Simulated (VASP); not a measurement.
Wanted: the native input for a VASP 6.6.1 run.

```yaml
Task: single point
Functional: r2SCAN
Potentials_or_basis: VASP PAW PBE potentials, release 64 (P, As)
Cutoff: 440 eV
k_mesh: 14 × 10 × 1
Occupations: fermi-dirac, width 0.03 eV
Spin: no spin polarisation
Dipole_correction: yes
Electric_field_eV/Å: -0.2 eV/Å
Further_INCAR_settings: ALGO = Normal; EDIFF = 1e-06; NBANDS = 18; EFIELD = -0.2
```

AsP, a slab with vacuum:

```xyz
4
Lattice="3.4659 0.0000 0.0000 0.0000 4.7285 0.0000 0.0000 0.0000 18.3088" Properties=species:S:1:pos:R:3 pbc="T T T"
P     0.0000    0.3927   10.2311
P     1.7330    2.7570    8.0777
As    1.7330    1.9715   10.3088
As    0.0000    4.3358    8.0000
```

These files were run (other wordings do the same):

POSCAR

```
AsP
1.0
    3.4659106833      0.0000000000      0.0000000000
    0.0000000000      4.7285275434      0.0000000000
    0.0000000000      0.0000000000     18.3088000000
P As
2 2
Direct
    0.0000000000      0.0830532794      0.5588074498
    0.5000000000      0.5830532794      0.4411925502
    0.5000000000      0.4169467206      0.5630505481
    0.0000000000      0.9169467206      0.4369494519
```

INCAR.step1

```
SYSTEM = AsP
  ALGO = Normal
  DIPOL = 0.5 0.5 0.500
  EDIFF = 1E-5
  EFIELD = -0.2
  ENCUT = 440
  GGA = PE
  GGA_COMPAT = .FALSE.
  IDIPOL = 3
  ISMEAR = -1
  LASPH = .TRUE.
  LCHARG = .FALSE.
  LDIPOL = .TRUE.
  LREAL = .FALSE.
  LWAVE = .TRUE.
  NBANDS = 18
  NELM = 120
  NELMDL = -8
  PREC = Accurate
  SIGMA = 0.03
```

INCAR.step2

```
SYSTEM = AsP
  ALGO = Normal
  DIPOL = 0.5 0.5 0.500
  EDIFF = 1E-6
  EFIELD = -0.2
  ENCUT = 440
  GGA_COMPAT = .FALSE.
  IDIPOL = 3
  ISIF = 2
  ISMEAR = -1
  ISTART = 1
  LASPH = .TRUE.
  LCHARG = .FALSE.
  LDIPOL = .TRUE.
  LMIXTAU = .TRUE.
  LREAL = .FALSE.
  LWAVE = .FALSE.
  METAGGA = R2SCAN
  NBANDS = 18
  NELM = 120
  PREC = Accurate
  SIGMA = 0.03
```

KPOINTS

```
k-points
0
G
  14 10 1
  0 0 0
```

Potentials or basis: VASP PAW PBE potentials, release 64 (P, As).

Run with:

```console
$ cat potpaw_PBE.64/P/POTCAR potpaw_PBE.64/As/POTCAR > POTCAR
$ cp INCAR.step1 INCAR
$ mpirun -np 1 vasp_std > vasp.out
$ cp INCAR.step2 INCAR
$ mpirun -np 1 vasp_std > vasp.out
```

It gave:

```json
{"Largest force": "0.016 eV/Å", "Band gap on the k mesh": "1.12 eV"}
```

Caveat: the PAW data sets were made with another functional, which shifts forces and pressure a little.

Run time: 19 min on 1 thread of Intel Xeon 8259CL, with other jobs on the host, peak memory 0.46 GiB.
